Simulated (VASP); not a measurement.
# MgMo (L11 type) (R-3m) in VASP: further runs, part 3 of 3

VASP 6.6.1. Earlier steps stand in the parts before.

### 6 Single point, PBEsol

POSCAR

```
MgMo
1.0
    1.4078522627     -0.8128238828      4.8762299438
    0.0000000000      1.6256477657      4.8762299438
   -1.4078522627     -0.8128238828      4.8762299438
Mg Mo
1 1
Direct
    0.0000000000      0.0000000000      0.0000000000
    0.5000000000      0.5000000000      0.5000000000
```

INCAR.step1

```
SYSTEM = MgMo
ALGO = Normal
EDIFF = 1E-6
ENCUT = 520
GGA = PS
ISIF = 2
ISMEAR = -1
LASPH = .TRUE.
LCHARG = .TRUE.
LMAXMIX = 4
LREAL = .FALSE.
LWAVE = .FALSE.
NBANDS = 15
NELM = 100
PREC = Accurate
SIGMA = 0.03
```

KPOINTS.step1

```
k-points
0
G
  13 13 13
  0 0 0
```

INCAR.step2

```
SYSTEM = MgMo
ALGO = Normal
EDIFF = 1E-6
ENCUT = 520
GGA = PS
ICHARG = 11
ISIF = 2
ISMEAR = -5
LASPH = .TRUE.
LCHARG = .FALSE.
LMAXMIX = 4
LORBIT = 10
LREAL = .FALSE.
LWAVE = .FALSE.
NBANDS = 15
NEDOS = 2001
NELM = 100
PREC = Accurate
SIGMA = 0.03
```

KPOINTS.step2

```
k-points
0
G
  20 20 20
  0 0 0
```

Potentials or basis: VASP PAW PBE potentials, release 64 (Mg, Mo_sv).

Started as:

```console
> cat potpaw_PBE.64/Mg/POTCAR potpaw_PBE.64/Mo_sv/POTCAR > POTCAR
> cp INCAR.step1 INCAR
> cp KPOINTS.step1 KPOINTS
> mpirun -np 1 vasp_std > vasp.out
> cp INCAR.step2 INCAR
> cp KPOINTS.step2 KPOINTS
> mpirun -np 1 vasp_std > vasp.out
```

OUTCAR:

```text
SYSTEM = MgMo
   EDIFF = 1E-6
   ENCUT = 520
   GGA = PS
   ICHARG = 11
   ISIF = 2
   ISMEAR = -5
   LASPH = .TRUE.
   LORBIT = 10
   LREAL = .FALSE.
   NELM = 100
   PREC = Accurate

 ion  position               nearest neighbor table
   1  0.000  0.000  0.000-   2 2.93   2 2.93   2 2.93   2 2.93   2 2.93   2 2.93
   2  0.500  0.500  0.500-   1 2.93   1 2.93   1 2.93   1 2.93   1 2.93   1 2.93

  LATTYP: Found a trigonal (rhomboedric) cell.
 ALAT       =     5.1400728714
 COS(alpha) =     0.8499604994

  Lattice vectors:

 A1 = (   1.4078522627,  -0.8128238828,   4.8762299438)
 A2 = (   0.0000000000,   1.6256477657,   4.8762299438)
 A3 = (  -1.4078522627,  -0.8128238828,   4.8762299438)

Analysis of symmetry for initial positions (statically):
=====================================================================
 Subroutine PRICEL returns:
 Original cell was already a primitive cell.

 Routine SETGRP: Setting up the symmetry group for a
 trigonal (rhombohedral) supercell.

 Subroutine GETGRP returns: Found 12 space group operations
 (whereof 12 operations were pure point group operations)
 out of a pool of 12 trial point group operations.

The static configuration has the point symmetry D_3d.

Analysis of symmetry for dynamics (positions and initial velocities):
=====================================================================
 Subroutine PRICEL returns:
 Original cell was already a primitive cell.

 Routine SETGRP: Setting up the symmetry group for a
 trigonal (rhombohedral) supercell.

 Subroutine GETGRP returns: Found 12 space group operations
 (whereof 12 operations were pure point group operations)
 out of a pool of 12 trial point group operations.

The dynamic configuration has the point symmetry D_3d.

 Subroutine INISYM returns: Found 12 space group operations
 (whereof 12 operations are pure point group operations),
 and found     1 'primitive' translations

----------------------------------------------------------------------------------------
[... 126 lines left out ...]
 non-spin polarized calculation
 Fermi weights with tetrahedron method with Bloechl corrections
  energy-cutoff  :      520.00
  volume of cell :       33.48
 maximum number of plane-waves:       920

 number of electron      15.9999999 magnetization

 Free energy of the ion-electron system (eV)
  ---------------------------------------------------
  ext. energy  EPLUGINS =         0.00000000
  ---------------------------------------------------
  free energy    TOTEN  =       -12.52689146 eV

  energy without entropy =      -12.52689146  energy(sigma->0) =      -12.52689146

 E-fermi :   7.4927     XC(G=0): -11.3700

 val. band max:        7.5216811679   @ k =  -0.3000  -0.4500   0.0500
 cond. band min:       7.4855276202   @ k =  -0.4000   0.2000   0.1000
 fundamental gap:     -0.0361535477
 Fermi energy:         7.4927166135

 k-point     1 :       0.0000    0.0000    0.0000
  band No.  band energies     occupation
      1     -53.0910      2.00000
      2     -27.2983      2.00000
      3     -26.5759      2.00000
      4     -26.5759      2.00000
      5       0.0805      2.00000
      6       3.7918      2.00000
      7       6.6537      2.00000
      8       7.2890      2.00000
      9       7.2890      2.00000
     10       9.6876      0.00000
     11       9.6876      0.00000
     12      11.3918      0.00000
     13      21.3582      0.00000
     14      22.4436      0.00000
[... 401 lines left out ...]
      2     -27.4575      2.00000
      3     -27.1589      2.00000
      4     -26.7979      2.00000
      5       3.3151      2.00000
      6       4.4456      2.00000
      7       5.1386      2.00000
      8       7.8495     -0.15007
      9       8.6536      0.00000
     10      10.6984      0.00000
     11      11.2729      0.00000
     12      12.4547      0.00000
     13      14.1400      0.00000
     14      18.1626      0.00000
     15      18.7766      0.00000

 [... further k-points ...]
[... 5 lines left out ...]
  --------------------------------------------------------------------------------------
  -------------------------------------------------------------------------------------
  Total        0.0123434      0.0123434     -0.2146195      0.0000000     -0.0000000     -0.0000000
  in kB        0.5906843      0.5906843    -10.2704806      0.0000000     -0.0000000     -0.0000000
  external PRESSURE =      -3.0297040 kB  Pullay stress =       0.0000000 kB

 VOLUME and BASIS-vectors are now :
 -----------------------------------------------------------------------------
  energy-cutoff  :      520.00
  volume of cell :       33.48
      direct lattice vectors                 reciprocal lattice vectors
     1.407852263 -0.812823883  4.876229944     0.355150901 -0.205046468  0.068358822
     0.000000000  1.625647766  4.876229944     0.000000000  0.410092937  0.068358822
    -1.407852263 -0.812823883  4.876229944    -0.355150901 -0.205046468  0.068358822

 POSITION                                       TOTAL-FORCE (eV/Angst)
 -----------------------------------------------------------------------------------
      0.00000      0.00000      0.00000        -0.000000     -0.000000      0.000000
      0.00000      0.00000      7.31434         0.000000      0.000000     -0.000000
 -----------------------------------------------------------------------------------
    total drift:                                0.000000      0.000000      0.000000

  FREE ENERGIE OF THE ION-ELECTRON SYSTEM (eV)
  ---------------------------------------------------
  free  energy   TOTEN  =       -12.5268914584 eV

  energy  without entropy=      -12.5268914584  energy(sigma->0) =      -12.52689146

 total charge

# of ion       s       p       d       tot
------------------------------------------
    1        0.222   0.194   0.031   0.446
    2        2.366   6.137   3.894  12.397
--------------------------------------------------
tot          2.588   6.331   3.925  12.843
```

It took 9.8 min on 1 thread of Intel Xeon Platinum 8259CL at 2.50GHz (Skylake/Cascade Lake), shared host; peak memory 0.59 GiB.

Results:

```yaml
Valence_electrons_inside_the_program's_atomic_spheres: Mg 0.45; Mo 12.40
```

Levels at points of the mesh, in eV from the Fermi level:
| k point | band 6 | band 7 | band 8 | band 9 | band 10 | band 11 |
| --- | --- | --- | --- | --- | --- | --- |
| (0.00, 0.00, 0.00) | -3.70 | -0.84 | -0.20 | -0.20 | 2.19 | 2.19 |
| (0.50, 0.00, 0.00) | -3.26 | -1.51 | -0.16 | 1.16 | 3.84 | 4.34 |
| (0.50, 0.50, 0.00) | -3.38 | -0.72 | -0.62 | 1.22 | 2.28 | 4.35 |
| (0.50, 0.50, 0.50) | -5.39 | -2.15 | -0.20 | -0.20 | 2.24 | 2.24 |

Caveat: the PAW data sets were made with another functional, which shifts forces and pressure a little.

### 7 Summary

| task | cell | k mesh for the DOS | occupations for the DOS | gap on the mesh (eV) | pressure (GPa) |
| --- | --- | --- | --- | --- | --- |
| electric field gradients | a = 5.140 Å, angles 31.8°, 2 atoms | - | - | none | 0.2 |
| electric field gradients | a = 5.191 Å, angles 31.8°, 2 atoms | - | - | none | -3.4 |
| electric field gradients | a = 5.241 Å, angles 31.8°, 2 atoms | - | - | none | -6.6 |
| single point | a = 5.140 Å, angles 31.8°, 2 atoms | 20 × 20 × 20 | tetrahedron | - | - |

Alike in all rows: level PBEsol; potentials or basis VASP PAW PBE potentials, release 64 (Mg, Mo_sv); no spin polarisation; k mesh 13 × 13 × 13; cutoff (eV) 520; smearing fermi-dirac 0.03 eV.

Caveats: the PAW data sets were made with another functional, which shifts forces and pressure a little; the cell stands under tension (at least some runs).

Total energies depend on the potentials used, so only differences within one code and one set of settings carry meaning.
